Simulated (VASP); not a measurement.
A run of VASP 6.6.1 is set up as follows.

File INCAR:

```
PREC = Accurate
ENCUT = 520
EDIFF = 1E-6
ISMEAR = -1
SIGMA = 0.039
LREAL = F
LASPH = T
NELM = 120
ALGO = Normal
ISIF = 2
LWAVE = F
LCHARG = T
GGA = PS
LELF = T
LVHAR = T
NBANDS = 16
GGA_COMPAT = F
```

The input KPOINTS:

```
regular mesh
0
Gamma
  4 4 4
```

File POSCAR:

```
Mg2SO
1.0
    1.7971240717      1.0375700665      6.0296711676
   -1.7971240717      1.0375700665      6.0296711676
    0.0000000000     -2.0751401331      6.0296711676
O S Mg
1 1 2
Direct
   -0.0021181461     -0.0226576295      0.0244568528
    0.4581681810      0.5219517571      0.5283609968
    0.6741366035      0.6098271872      0.6155407895
    0.1127025413      0.1013555229      0.1098929351
```

Potentials or basis: VASP PAW PBE potentials, release 64 (O, S, Mg).

Command:

```bash
$ cat potpaw_PBE.64/O/POTCAR potpaw_PBE.64/S/POTCAR potpaw_PBE.64/Mg/POTCAR > POTCAR
$ mpirun -np 1 vasp_std > vasp.out
```

(1) Predict the pressure.

(2) Predict the band gap on the k mesh.

(3) Predict the largest force.

## Answers

(1) 0.5 GPa.

(2) 1.06 eV.

(3) 0.834 eV/Å.

Caveat: the k points lie up to 0.51 Å⁻¹ apart; the atoms stand as in a frame of molecular dynamics; the PAW data sets were made with another functional, which shifts forces and pressure a little.

The PBEsol single point behind this (4 atoms in its input) took 72 s of wall time on one MPI rank of Intel Xeon 8481C. The host was shared with other jobs, which can slow a run.
